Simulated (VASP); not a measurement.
# BaZrO3 (Pm-3m) in VASP: notebook

The runs below take BaZrO3 through single point, relaxation of cell and atoms, with PBE.

Everything below comes from runs of VASP 6.6.1. Logs are shortened: lines on timing, memory, paths and dates and some standing lists are left out, and cuts for length are marked.

## Step 1: The cell of the first run

The structure is cubic, space group Pm-3m (No. 221). The conventional cell has a = 4.227 Å, b = 4.227 Å, c = 4.227 Å, α = 90.00°, β = 90.00°, γ = 90.00°. Within 3.9 Å of Ba (site symmetry m-3m) lie 12 O at 2.99 Å and 8 Zr at 3.66 Å. Within 2.8 Å of Zr (site symmetry m-3m) lie 6 O at 2.11 Å. Within 2.8 Å of O (site symmetry 4/mmm) lie 2 Zr at 2.11 Å.

## Step 2: Single point, PBE

The input, INCAR:

```
SYSTEM = BaZrO3
PREC     = Accurate       ! precision mode
ENCUT    = 600            ! plane-wave cutoff, eV
EDIFF    = 1E-6           ! SCF threshold, eV
ISMEAR   = 0              ! smearing method
SIGMA    = 0.02           ! smearing width, eV
LREAL    = .False.        ! projectors in reciprocal space
LASPH    = .True.         ! aspherical terms in the spheres
NELM     = 120            ! most SCF steps
ALGO     = Normal         ! electronic algorithm
ISIF     = 2              ! what is computed and relaxed
LWAVE    = .False.        ! write WAVECAR
LCHARG   = .False.        ! write CHGCAR
GGA      = PE             ! functional
NBANDS   = 28             ! bands
GGA_COMPAT= .False.
```

The input, KPOINTS:

```
regular mesh
0
Gamma
  6 6 6
  0 0 0
```

The input, POSCAR:

```
BaZrO3
1.0
    4.2272259808      0.0000000000      0.0000000000
    0.0000000000      4.2272259808      0.0000000000
    0.0000000000      0.0000000000      4.2272259808
Ba Zr O
1 1 3
Direct
    0.0000000000      0.0000000000      0.0000000000
    0.5000000000      0.5000000000      0.5000000000
    0.5000000000      0.0000000000      0.5000000000
    0.5000000000      0.5000000000      0.0000000000
    0.0000000000      0.5000000000      0.5000000000
```

Potentials or basis: VASP PAW PBE potentials, release 64 (Ba_sv, Zr_sv, O).

Launch:

```bash
> cat potpaw_PBE.64/Ba_sv/POTCAR potpaw_PBE.64/Zr_sv/POTCAR potpaw_PBE.64/O/POTCAR > POTCAR
> mpirun -np 1 vasp_std > vasp.out
```

OUTCAR:

```text
SYSTEM = BaZrO3
   PREC = Accurate
   ENCUT = 600
   EDIFF = 1E-6
   ISMEAR = 0
   LREAL = .False.
   LASPH = .True.
   NELM = 120
   ISIF = 2
   GGA = PE

 ion  position               nearest neighbor table
   1  0.000  0.000  0.000-   3 2.99   4 2.99   5 2.99   3 2.99   5 2.99   4 2.99   5 2.99   5 2.99
                             3 2.99   4 2.99   3 2.99   4 2.99   2 3.66   2 3.66   2 3.66   2 3.66
   2  0.500  0.500  0.500-   3 2.11   4 2.11   5 2.11   4 2.11   3 2.11   5 2.11   1 3.66   1 3.66
                             1 3.66   1 3.66   1 3.66   1 3.66   1 3.66   1 3.66
   3  0.500  0.000  0.500-   2 2.11   2 2.11   1 2.99   1 2.99   1 2.99   1 2.99
   4  0.500  0.500  0.000-   2 2.11   2 2.11   1 2.99   1 2.99   1 2.99   1 2.99
   5  0.000  0.500  0.500-   2 2.11   2 2.11   1 2.99   1 2.99   1 2.99   1 2.99

  LATTYP: Found a simple cubic cell.
 ALAT       =     4.2272259808

  Lattice vectors:

 A1 = (   4.2272259808,   0.0000000000,   0.0000000000)
 A2 = (   0.0000000000,   4.2272259808,   0.0000000000)
 A3 = (   0.0000000000,   0.0000000000,   4.2272259808)

Analysis of symmetry for initial positions (statically):
=====================================================================
 Subroutine PRICEL returns:
 Original cell was already a primitive cell.

 Routine SETGRP: Setting up the symmetry group for a
 simple cubic supercell.

 Subroutine GETGRP returns: Found 48 space group operations
 (whereof 48 operations were pure point group operations)
 out of a pool of 48 trial point group operations.

The static configuration has the point symmetry O_h .

Analysis of symmetry for dynamics (positions and initial velocities):
=====================================================================
 Subroutine PRICEL returns:
 Original cell was already a primitive cell.

 Routine SETGRP: Setting up the symmetry group for a
 simple cubic supercell.

 Subroutine GETGRP returns: Found 48 space group operations
 (whereof 48 operations were pure point group operations)
 out of a pool of 48 trial point group operations.

The dynamic configuration has the point symmetry O_h .

 Subroutine INISYM returns: Found 48 space group operations
 (whereof 48 operations are pure point group operations),
 and found     1 'primitive' translations

----------------------------------------------------------------------------------------

                                     Primitive cell

  volume of cell :      75.5382

  direct lattice vectors                    reciprocal lattice vectors
     4.227225981  0.000000000  0.000000000     0.236561756  0.000000000  0.000000000
     0.000000000  4.227225981  0.000000000     0.000000000  0.236561756  0.000000000
     0.000000000  0.000000000  4.227225981     0.000000000  0.000000000  0.236561756

  length of vectors
     4.227225981  4.227225981  4.227225981     0.236561756  0.236561756  0.236561756

  position of ions in fractional coordinates (direct lattice)
     0.000000000  0.000000000  0.000000000
     0.500000000  0.500000000  0.500000000
     0.500000000  0.000000000  0.500000000
     0.500000000  0.500000000  0.000000000
     0.000000000  0.500000000  0.500000000

  ion indices of the primitive-cell ions
   primitive index   ion index
                 1           1
                 2           2
                 3           3
                 4           4
                 5           5

----------------------------------------------------------------------------------------

 KPOINTS: regular mesh

Automatic generation of k-mesh.
 Grid dimensions read from file:
 generate k-points for:    6    6    6

 Generating k-lattice:

  Cartesian coordinates                     Fractional coordinates (reciprocal lattice)
     0.039426959  0.000000000  0.000000000     0.166666667  0.000000000  0.000000000
     0.000000000  0.039426959  0.000000000     0.000000000  0.166666667  0.000000000
     0.000000000  0.000000000  0.039426959     0.000000000  0.000000000  0.166666667

  Length of vectors
     0.039426959  0.039426959  0.039426959

  Shift w.r.t. Gamma in fractional coordinates (k-lattice)
     0.000000000  0.000000000  0.000000000

 Subroutine IBZKPT returns following result:
 ===========================================

 Found     20 irreducible k-points:

 Following reciprocal coordinates:
            Coordinates               Weight
  0.000000  0.000000  0.000000      1.000000
  0.166667  0.000000  0.000000      6.000000
  0.333333  0.000000  0.000000      6.000000
  0.500000  0.000000  0.000000      3.000000
  0.166667  0.166667  0.000000     12.000000
  0.333333  0.166667  0.000000     24.000000
[... 12 lines left out ...]
  0.500000  0.500000  0.333333      6.000000
  0.500000  0.500000  0.500000      1.000000
   k-points           NKPTS =     20   k-points in BZ     NKDIM =     20   number of bands    NBANDS=     28
   number of dos      NEDOS =    301   number of ions     NIONS =      5
   total plane-waves  NPLWV =  46656
   dimension x,y,z NGX =    36 NGY =   36 NGZ =   36
   dimension x,y,z NGXF=    72 NGYF=   72 NGZF=   72
   ions per type =               1   1   3
   NGX,Y,Z   is equivalent  to a cutoff of  14.16, 14.16, 14.16 a.u.
   NGXF,Y,Z  is equivalent  to a cutoff of  28.32, 28.32, 28.32 a.u.
 SYSTEM =  BaZrO3
   PREC   = accura    normal or accurate (medium, high low for compatibility)
   ISTART =      0    job   : 0-new  1-cont  2-samecut
   ICHARG =      2    charge: 1-file 2-atom 10-const
   ISPIN  =      1    spin polarized calculation?
   LNONCOLLINEAR =      F non collinear calculations
   LSORBIT =      F    spin-orbit coupling
   LASPH  =      T    aspherical Exc in radial PAW
   ENCUT  =  600.0 eV  44.10 Ry    6.64 a.u.   8.44  8.44  8.44*2*pi/ulx,y,z
   NELM   =    120;   NELMIN=  2; NELMDL= -5     # of ELM steps
   EDIFF  = 0.1E-05   stopping-criterion for ELM
   LREAL  =      F    real-space projection
   EDIFFG = 0.1E-04   stopping-criterion for IOM
   NSW    =      0    number of steps for IOM
   IBRION =     -1    ionic relax: 0-MD 1-quasi-New 2-CG
   NFREE  =      0    steps in history (QN), initial steepest desc. (CG)
   ISIF   =      2    stress and relaxation
   ISYM   =      2    0-nonsym 1-usesym 2-fastsym
   POTIM  = 0.5000    time-step for ionic-motion
   TEBEG  =    0.0;   TEEND  =   0.0 temperature during run
   PSTRESS=    0.0 pullay stress
   NELECT =      40.0000    total number of electrons
   NUPDOWN=      -1.0000    fix difference up-down
   EMIN   =  10.00;   EMAX   =-10.00  energy-range for DOS
   EFERMI =   0.00;   METHOD = LEGACY
   ISMEAR =     0;   SIGMA  =   0.02  broadening in eV -4-tet -1-fermi 0-gaus
   EFERMI_NEDOS =   21; number of points for ismear=-14 and -15
   IALGO  =     38    algorithm
   IMIX   =      4    mixing-type and parameters
     AMIX     =   0.40;   BMIX     =  1.00
     AMIX_MAG =   1.60;   BMIX_MAG =  1.00
  volume/ion in A,a.u.               =      15.11       101.95
  Fermi-wavevector in a.u.,A,eV,Ry     =   1.324462  2.502869 23.867319  1.754198
  Thomas-Fermi vector in A             =   2.453994
   LORBIT       =      0    0 simple, 1 ext, 2 COOP (PROOUT), +10 PAW based schemes
   GGA     = PE    functional components
   LHFCALC =     F    Hartree Fock is set to
   AEXX    =    0.0000 exact exchange contribution
   IVDW    =     0    specifies the selected vdW correction
   LEPSILON=     F    determine dielectric tensor
   LRPA    =     F    only Hartree local field effects (RPA)
 non-spin polarized calculation
 Gauss-broadening in eV      SIGMA  =   0.02
  energy-cutoff  :      600.00
  volume of cell :       75.54
 maximum number of plane-waves:      2560
 NGX is ok and might be reduce to    36
   NGX = 17   NGY = 17   NGZ = 17

 number of electron      40.0000022 magnetization

 Free energy of the ion-electron system (eV)
  ---------------------------------------------------
  ext. energy  EPLUGINS =         0.00000000
  ---------------------------------------------------
  free energy    TOTEN  =       -41.73101926 eV

  energy without entropy =      -41.73101926  energy(sigma->0) =      -41.73101926

 E-fermi :   3.7980     XC(G=0): -10.6423

 val. band max:        3.6072764802   @ k =   0.5000   0.5000   0.5000
 cond. band min:       6.7404495049   @ k =   0.0000   0.0000   0.0000
 fundamental gap:      3.1331730247
 Fermi energy:         3.7980434917

 k-point     1 :       0.0000    0.0000    0.0000
  band No.  band energies     occupation
      1     -43.5718      2.00000
      2     -21.7870      2.00000
      3     -21.6992      2.00000
      4     -21.6992      2.00000
      5     -21.6992      2.00000
      6     -12.7193      2.00000
[... 20 lines left out ...]
     27      10.7867      0.00000
     28      10.7867      0.00000

 k-point     2 :       0.1667    0.0000    0.0000
  band No.  band energies     occupation
      1     -43.5711      2.00000
      2     -21.8705      2.00000
      3     -21.6977      2.00000
      4     -21.6977      2.00000
      5     -21.6587      2.00000
      6     -12.7190      2.00000
[... 20 lines left out ...]
     27      10.7872      0.00000
     28      11.6175      0.00000

 k-point     3 :       0.3333    0.0000    0.0000
  band No.  band energies     occupation
      1     -43.5697      2.00000
      2     -21.9938      2.00000
      3     -21.6947      2.00000
      4     -21.6947      2.00000
      5     -21.6171      2.00000
      6     -12.8078      2.00000
[... 20 lines left out ...]
     27      11.0937      0.00000
     28      11.1892      0.00000

 k-point     4 :       0.5000    0.0000    0.0000
  band No.  band energies     occupation
      1     -43.5690      2.00000
      2     -22.0491      2.00000
      3     -21.6932      2.00000
      4     -21.6932      2.00000
      5     -21.6008      2.00000
      6     -12.8606      2.00000
[... 20 lines left out ...]
     27      10.8155      0.00000
     28      11.9598      0.00000

 k-point     5 :       0.1667    0.1667    0.0000
  band No.  band energies     occupation
      1     -43.5704      2.00000
      2     -21.8874      2.00000
      3     -21.7545      2.00000
      4     -21.6962      2.00000
      5     -21.6283      2.00000
      6     -12.6691      2.00000
[... 20 lines left out ...]
     27      11.2161      0.00000
     28      11.5804      0.00000

 k-point     6 :       0.3333    0.1667    0.0000
  band No.  band energies     occupation
      1     -43.5690      2.00000
      2     -21.9720      2.00000
      3     -21.7625      2.00000
      4     -21.6933      2.00000
      5     -21.6184      2.00000
      6     -12.7014      2.00000
[... 339 lines left out ...]
      5     -21.6651      2.00000
      6     -11.9847      2.00000
[... 20 lines left out ...]
     27      11.7554      0.00000
     28      11.7554      0.00000

 k-point    18 :       0.5000    0.3333    0.3333
  band No.  band energies     occupation
      1     -43.5647      2.00000
      2     -21.9204      2.00000
      3     -21.8554      2.00000
      4     -21.8538      2.00000
      5     -21.6774      2.00000
      6     -11.9277      2.00000
[... 20 lines left out ...]
     27      11.7145      0.00000
     28      12.3848      0.00000

 k-point    19 :       0.5000    0.5000    0.3333
  band No.  band energies     occupation
      1     -43.5640      2.00000
      2     -21.9071      2.00000
      3     -21.9071      2.00000
      4     -21.8527      2.00000
      5     -21.6811      2.00000
      6     -11.8370      2.00000
[... 20 lines left out ...]
     27      11.9690      0.00000
     28      12.7002      0.00000

 k-point    20 :       0.5000    0.5000    0.5000
  band No.  band energies     occupation
      1     -43.5633      2.00000
      2     -21.9051      2.00000
      3     -21.9051      2.00000
      4     -21.9051      2.00000
      5     -21.6730      2.00000
      6     -11.5785      2.00000
[... 20 lines left out ...]
     27      12.5842      0.00000
     28      12.5842      0.00000

------------------------ aborting loop because EDIFF is reached ----------------------------------------

  FORCE on cell =-STRESS in cart. coord.  units (eV):
  Direction    XX          YY          ZZ          XY          YZ          ZX
  --------------------------------------------------------------------------------------
  -------------------------------------------------------------------------------------
  Total        0.3704494      0.3704494      0.3704494     -0.0000000     -0.0000000      0.0000000
  in kB        7.8572962      7.8572962      7.8572962     -0.0000000     -0.0000000      0.0000000
  external PRESSURE =       7.8572962 kB  Pullay stress =       0.0000000 kB

 VOLUME and BASIS-vectors are now :
 -----------------------------------------------------------------------------
  energy-cutoff  :      600.00
  volume of cell :       75.54
      direct lattice vectors                 reciprocal lattice vectors
     4.227225981  0.000000000  0.000000000     0.236561756  0.000000000  0.000000000
     0.000000000  4.227225981  0.000000000     0.000000000  0.236561756  0.000000000
     0.000000000  0.000000000  4.227225981     0.000000000  0.000000000  0.236561756

 POSITION                                       TOTAL-FORCE (eV/Angst)
 -----------------------------------------------------------------------------------
      0.00000      0.00000      0.00000         0.000000      0.000000      0.000000
      2.11361      2.11361      2.11361         0.000000      0.000000      0.000000
      2.11361      0.00000      2.11361         0.000000      0.000000      0.000000
      2.11361      2.11361      0.00000         0.000000      0.000000      0.000000
      0.00000      2.11361      2.11361         0.000000      0.000000      0.000000
 -----------------------------------------------------------------------------------
    total drift:                                0.000000      0.000000      0.000000

  FREE ENERGIE OF THE ION-ELECTRON SYSTEM (eV)
  ---------------------------------------------------
  free  energy   TOTEN  =       -41.7310192633 eV

  energy  without entropy=      -41.7310192633  energy(sigma->0) =      -41.73101926
```

Wall time 61 s (1 thread of Intel Xeon Platinum 8259CL at 2.50GHz (Skylake/Cascade Lake), shared host); peak memory 0.23 GiB.

Results:

| Property | Result |
| --- | --- |
| Free energy | -41.7310 eV |
| Pressure | 0.8 GPa |
| Band gap on the k mesh | 3.13 eV (least direct gap 3.38 eV) |

Levels at points of the mesh, in eV from the valence-band top:
| k point | band 17 | band 18 | band 19 | band 20 | band 21 | band 22 | band 23 | band 24 |
| --- | --- | --- | --- | --- | --- | --- | --- | --- |
| (0.00, 0.00, 0.00) | -0.95 | -0.25 | -0.25 | -0.25 | 3.13 | 3.13 | 3.13 | 4.62 |
| (0.50, 0.00, 0.00) | -1.69 | -1.61 | -0.49 | -0.49 | 3.55 | 5.54 | 5.54 | 6.34 |
| (0.50, 0.50, 0.00) | -0.93 | -0.93 | -0.85 | -0.07 | 5.52 | 5.52 | 6.31 | 6.34 |
| (0.50, 0.50, 0.50) | -2.52 | 0.00 | 0.00 | 0.00 | 5.88 | 5.88 | 5.88 | 6.78 |

Caveat: spin-orbit coupling is left out, which moves the levels of the heavy elements.

## Step 3: Relaxation of cell and atoms, PBE

This run uses another cell than the first one, of 14.95 Å³/atom.

The input, INCAR:

```
PREC = Accurate ; ENCUT = 600
EDIFF = 1E-7 ; ISMEAR = 0
SIGMA = 0.02 ; LREAL = F
LASPH = T ; NELM = 120
ALGO = Normal ; ISIF = 3
LWAVE = F ; LCHARG = F
GGA = PE ; IBRION = 2
NSW = 100 ; EDIFFG = -0.002
GGA_COMPAT = F ; NELMIN = 4
```

The input, KPOINTS:

```
regular mesh
0
Gamma
  6 6 6
```

Edit POSCAR of step 2 so:

```diff
@@ -2,5 +2,5 @@
 1.0
-    4.2272259808      0.0000000000      0.0000000000
-    0.0000000000      4.2272259808      0.0000000000
-    0.0000000000      0.0000000000      4.2272259808
+    4.2123871500      0.0000000000      0.0000000000
+    0.0000000000      4.2123871500      0.0000000000
+    0.0000000000      0.0000000000      4.2123871500
 Ba Zr O
```

Potentials or basis: VASP PAW PBE potentials, release 64 (Ba_sv, Zr_sv, O).

Launch:

```bash
> cat potpaw_PBE.64/Ba_sv/POTCAR potpaw_PBE.64/Zr_sv/POTCAR potpaw_PBE.64/O/POTCAR > POTCAR
> mpirun -np 1 vasp_std > vasp.out
```

Wall time 2.2 min (1 thread of Intel Xeon Platinum 8259CL at 2.50GHz (Skylake/Cascade Lake), shared host); peak memory 0.24 GiB.

The run converged. Its results:

```yaml
Free_energy: -41.7305 eV
Relaxed_volume: 15.19 Å³/atom
Relaxed_cell: a = 4.235 Å, b = 4.235 Å, c = 4.235 Å, α = 90.00°, β = 90.00°, γ = 90.00°
Space_group_after_relaxing_to_0.1_Å: Pm-3m (No. 221)
Energy_gained_by_relaxing: 1.8 meV/atom
Ionic_steps: 3
Pressure_after_relaxing: 0.0 GPa
Band_gap_on_the_k_mesh: 3.12 eV (least direct gap 3.38 eV)
```

The path:
| step | energy change (eV) | largest force (eV/Å) | pressure (GPa) | volume (Å³) |
| --- | --- | --- | --- | --- |
| 1 | 0.0000 | 0.0000 | 2.45 | 74.75 |
| 2 | 0.0012 | 0.0000 | -2.45 | 77.24 |
| 3 | -0.0090 | 0.0000 | 0.00 | 75.94 |

Final structure:
```
CELL_PARAMETERS angstrom
4.23473 0.00000 0.00000
0.00000 4.23473 0.00000
0.00000 0.00000 4.23473
ATOMIC_POSITIONS crystal
Ba 0.00000 0.00000 0.00000
Zr 0.50000 0.50000 0.50000
O 0.50000 0.00000 0.50000
O 0.50000 0.50000 0.00000
O 0.00000 0.50000 0.50000
```

Levels at points of the mesh, in eV from the valence-band top:
```csv
k point,band 16,band 17,band 18,band 19,band 20,band 21,band 22,band 23,band 24
"(0.00, 0.00, 0.00)",-0.94,-0.94,-0.26,-0.26,-0.26,3.12,3.12,3.12,4.61
"(0.50, 0.00, 0.00)",-1.69,-1.69,-1.60,-0.49,-0.49,3.54,5.51,5.51,6.32
"(0.50, 0.50, 0.00)",-2.31,-0.93,-0.93,-0.86,-0.07,5.48,5.48,6.28,6.31
"(0.50, 0.50, 0.50)",-2.52,-2.52,0.00,0.00,0.00,5.86,5.86,5.86,6.73
```

Caveat: spin-orbit coupling is left out, which moves the levels of the heavy elements.
